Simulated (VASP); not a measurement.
Wanted: the native input for a VASP 6.6.1 run.

- Task: single point
- Functional: PBE
- Potentials or basis: VASP PAW PBE potentials, release 64 (Mo_sv, Ru_pv, I)
- Cutoff: 520 eV
- k mesh: 4 × 4 × 4
- Occupations: gaussian, width 0.1 eV
- Spin: collinear spin
- Starting moments: [-0.12, -0.12, 0.91, 0.91, 0.0, 0.0] μB
- Dipole correction: no
- Further INCAR settings: ALGO = Normal; EDIFF = 1e-07; NBANDS = 48

The structure of MoRuI lies in POSCAR:

```
MoRuI
1.0
    4.5570327625      0.0000000000      0.0000000000
    0.0000000000      4.5570327625      0.0000000000
    0.0000000000      0.0000000000      5.9392586520
Mo Ru I
2 2 2
Direct
    0.5000000000      0.0000000000      0.3182102021
    0.0000000000      0.5000000000      0.6817897979
    0.5000000000      0.0000000000      0.6835473536
    0.0000000000      0.5000000000      0.3164526464
    0.0000000000      0.0000000000      0.0000000000
    0.5000000000      0.5000000000      0.0000000000
```

These files were run (other wordings do the same):

INCAR

```
SYSTEM = MoRuI
PREC = Accurate
ENCUT = 520
EDIFF = 1E-7
ISMEAR = 0
SIGMA = 0.1
LREAL = .False.
LASPH = .True.
NELM = 150
ALGO = Normal
ISIF = 2
LWAVE = .False.
LCHARG = .False.
ISPIN = 2
MAGMOM = -0.12 -0.12 0.91 0.91 0 0
LORBIT = 11
LMAXMIX = 4
GGA = PE
NBANDS = 48
```

KPOINTS

```
Automatic mesh
0
Gamma
  4 4 4
  0 0 0
```

Potentials or basis: VASP PAW PBE potentials, release 64 (Mo_sv, Ru_pv, I).

Launch:

```sh
$ cat potpaw_PBE.64/Mo_sv/POTCAR potpaw_PBE.64/Ru_pv/POTCAR potpaw_PBE.64/I/POTCAR > POTCAR
$ mpirun -np 1 vasp_std > vasp.out
```

Results of the run:

```
Pressure                                              : 0.5 GPa
Largest force                                         : 0.280 eV/Å
Band gap on the k mesh                                : zero (filled and empty bands overlap)
Net moment                                            : 0.00 μB per cell
Valence electrons inside the program's atomic spheres : Mo 12.40; Ru 12.69; I 4.31
```

Caveat: spin-orbit coupling is left out, which moves the levels of the heavy elements.

Run time: 2.5 min on 1 thread of Intel Xeon 8481C (shared host), peak memory 0.38 GiB.
